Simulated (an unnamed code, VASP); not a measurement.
# Two plane-wave programs on GaAs

Contents of POSCAR:

```
GaAs
1.0
    0.0000000000      2.7764233935      2.8810310456
    2.7764233935      0.0000000000      2.8810310456
    2.7764233935      2.7764233935      0.0000000000
Ga As
1 1
Direct
    0.0000000000      0.0000000000      0.0000000000
    0.2500000000      0.2500000000      0.2500000000
```

Contents of INCAR.step1:

```
SYSTEM = GaAs
PREC = Accurate
ENCUT = 520
EDIFF = 1E-5
ISMEAR = 0
SIGMA = 0.01
LREAL = .FALSE.
LASPH = .TRUE.
NELM = 100
ALGO = Normal
ISIF = 2
LWAVE = .TRUE.
LCHARG = .FALSE.
NBANDS = 16
GGA = PE
```

Contents of INCAR.step2:

```
SYSTEM = GaAs
PREC = Accurate
ENCUT = 520
EDIFF = 1E-6
ISMEAR = 0
SIGMA = 0.01
LREAL = .FALSE.
LASPH = .TRUE.
NELM = 100
ALGO = Normal
ISIF = 2
LWAVE = .FALSE.
LCHARG = .FALSE.
GGA = PE
LHFCALC = .TRUE.
HFSCREEN = 0.2079
PRECFOCK = Normal
NBANDS = 16
ISTART = 1
```

Contents of KPOINTS:

```
regular mesh
0
G
  6 6 6
  0 0 0
```

Input for the unnamed code:

```yaml
crystal:
  lattice:
    - [0.0, 2.7764233935, 2.8810310456]
    - [2.7764233935, 0.0, 2.8810310456]
    - [2.7764233935, 2.7764233935, 0.0]
  atoms:
    - { symbol: Ga, position: [0.0, 0.0, 0.0] }
    - { symbol: As, position: [0.25, 0.25, 0.25] }
kpoints:
  mp_grid: { grid: [6, 6, 6] }
  band_path:
    path:
      - [0.0, 0.0, 0.0]
      - [-0.5, -0.5, 0.0]
      - [-0.375, -0.375, 0.25]
      - [-0.375, 0.0, 0.375]
      - [0.0, 0.0, 0.5]
      - [-0.5, -0.25, 0.25]
    npoints: 1
hamiltonian:
  xc: hse06
scf:
  occupations: { method: fixed }
  n_extra_bands: 4
output:
  forces: true
  stress: true
  eigenvalues: true
  write_density: true
  write_potential: true
  elf: true
  volumetric_format: npy
```

Change from the starting cell: epitaxial_xy strain -2.0%.

Alike in both runs: task single point; functional HSE06; k mesh 6 × 6 × 6; no spin polarisation.

```csv
,VASP,unnamed code
version,VASP 6.6.1,unnamed code
potentials or method,"VASP PAW PBE potentials, release 64 (Ga_d, As)","plane waves, PAW"
plane-wave cutoff (eV),520,420
occupations,"gaussian, width 0.01 eV",fixed
valence electrons in the cell,18,28
```

```tsv
	VASP	unnamed code	unnamed code less VASP
gap on the k mesh at the Fermi level (eV)	1.47	1.47	+0.002
pressure (GPa)	2.3	2.5	+0.15
traceless stress, the component that is largest in VASP (GPa)	-1.81	-1.80	+0.010
```

VASP's potentials hold 18 valence electrons a cell and the unnamed code's 28, so a difference there can come from the potentials and not from the codes. The unnamed code's warnings: stress exchange threshold loose, stress scf threshold loose.

Run times:

- unnamed code: 23 s of wall time on 1 NVIDIA H100 GPU, with 2 threads of an AMD EPYC 7R13 (Zen 3).

Each run was timed once on a host shared with other jobs, which can slow it. A time includes anything else that the run computed. The unnamed code was a development build.
